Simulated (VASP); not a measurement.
Input of a VASP 6.6.1 run:

File INCAR:

```
PREC = Accurate
ENCUT = 600
EDIFF = 1E-6
ISMEAR = 0
SIGMA = 0.15
LREAL = F
LASPH = T
NELM = 120
ALGO = Normal
ISIF = 2
LWAVE = F
LCHARG = F
GGA = PE
NBANDS = 26
GGA_COMPAT = F
```

File KPOINTS:

```
Automatic mesh
0
Gamma
  3 3 3
```

The input POSCAR:

```
Mg3ZrN3
1.0
    2.3241459166      1.3418462706      5.4038957803
   -2.3241459166      1.3418462706      5.4038957803
    0.0000000000     -2.6836925412      5.4038957803
Mg Zr N
3 1 3
Direct
    0.5000000000      0.5000000000      0.0000000000
    0.0000000000      0.5000000000      0.5000000000
    0.5000000000      0.0000000000      0.5000000000
    0.5000000000      0.5000000000      0.5000000000
    0.0000000000      0.0000000000      0.0000000000
    0.7676880739      0.7676880739      0.7676880739
    0.2323119261      0.2323119261      0.2323119261
```

Potentials or basis: VASP PAW PBE potentials, release 64 (Mg, Zr_sv, N).

The run is started by

```console
$ cat potpaw_PBE.64/Mg/POTCAR potpaw_PBE.64/Zr_sv/POTCAR potpaw_PBE.64/N/POTCAR > POTCAR
$ mpirun -np 1 vasp_std > vasp.out
```

Task: Predict the band gap on the k mesh.

Result: Zero (an odd number of electrons rules out a gap without spin polarisation).

Task: Predict the pressure.

Result: 0.5 GPa.

Task: Estimate the largest force.

Result: 0.013 eV/Å.

Stress tensor (GPa, compression positive):
```
0.42 0.00 0.00
0.00 0.42 0.00
0.00 0.00 0.58
```

Caveat: the k points lie up to 0.54 Å⁻¹ apart, too coarse for converged energies and pressures of a metal; an odd number of electrons without spin polarisation forces a metal; a magnetic or distorted state may lie lower.

Run time: the PBE single point behind this (7 atoms in its input) took 46 s of wall time on one MPI rank of Intel Xeon 8481C. The host was shared with other jobs.
